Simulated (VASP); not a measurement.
## WC: single point with PBE

Crystal: WC.

```xyz
16
Lattice="-2.9880 -5.1753 0.0000 4.4820 -2.5877 0.0000 0.0000 0.0000 5.8471" Properties=species:S:1:pos:R:3 pbc="T T T"
W    -0.0212   -5.2080    0.0320
W    -0.0587   -5.0781    2.9557
W    -1.4443   -2.5772    0.0411
W    -1.4669   -2.5107    3.0133
W     1.5167   -2.5206   -0.0467
W     1.5399   -2.6017    3.0106
W     0.0294    0.0479   -0.0303
W     0.0364    0.0163    2.8610
C     1.3942   -4.2728    1.5122
C     1.4186   -4.2596    4.5124
C     0.0988   -1.7395    1.4018
C     0.0650   -1.6753    4.3530
C     3.0485   -1.6599    1.4497
C     3.0705   -1.6022    4.2717
C    -1.4591   -4.3619    1.4553
C    -1.5348   -4.2636    4.4079
```

```json
{
 "Program": "VASP 6.6.1",
 "Task": "single point",
 "Functional": "PBE",
 "Potentials or basis": "VASP PAW PBE potentials, release 64 (W_sv, C)",
 "Cutoff": "520 eV",
 "k mesh": "3 × 3 × 3",
 "Occupations": "fermi-dirac, width 0.17 eV",
 "Spin": "no spin polarisation",
 "Dipole correction": "no",
 "Further INCAR settings": "LREAL = Auto; ALGO = Normal; EDIFF = 1e-06; NBANDS = 86"
}
```

| Item | Value |
| --- | --- |
| Pressure | -20.3 GPa |
| Largest force | 2.703 eV/Å |
| Band gap on the k mesh | 0.04 eV |

Forces on the atoms (eV/Å):
```
W    0.884  1.602 -0.271
W    1.613 -1.105 -0.343
W   -1.021  0.600  0.090
W   -0.473 -0.721 -1.663
W    0.171 -0.896  2.082
W   -0.507  0.961 -2.475
W   -0.137 -0.357  0.478
W   -0.361  0.466  1.055
C    1.590 -0.104 -0.244
C    1.092 -0.270 -1.179
C   -0.950  0.436  0.786
C   -0.626  0.021  0.525
C   -0.463 -0.805  0.170
C   -0.705 -1.167  1.313
C   -0.644  1.198 -0.038
C    0.538  0.141 -0.285
```

Stress tensor (GPa, compression positive):
```
-17.82   0.02  -0.36
  0.02 -17.73   0.04
 -0.36   0.04 -25.46
```

Levels at points of the mesh, in eV from the valence-band top:
```tsv
k point	band 69	band 70	band 71	band 72	band 73	band 74	band 75	band 76
(0.00, 0.00, 0.00)	-0.57	-0.44	-0.26	-0.11	0.11	0.94	1.01	1.62
```

Wall time 3.4 min on 1 thread of AMD EPYC 9R45 96-Core Processor (Zen 5), on a shared host, peak memory 0.34 GiB.

Caveat: the stress differs along the axes, from -25 to -18 GPa; spin-orbit coupling is left out, which moves the levels of the heavy elements; forces of over 1 eV/Å act on the atoms, so gaps and moduli don't describe the material at rest. A k mesh can miss the band edges.
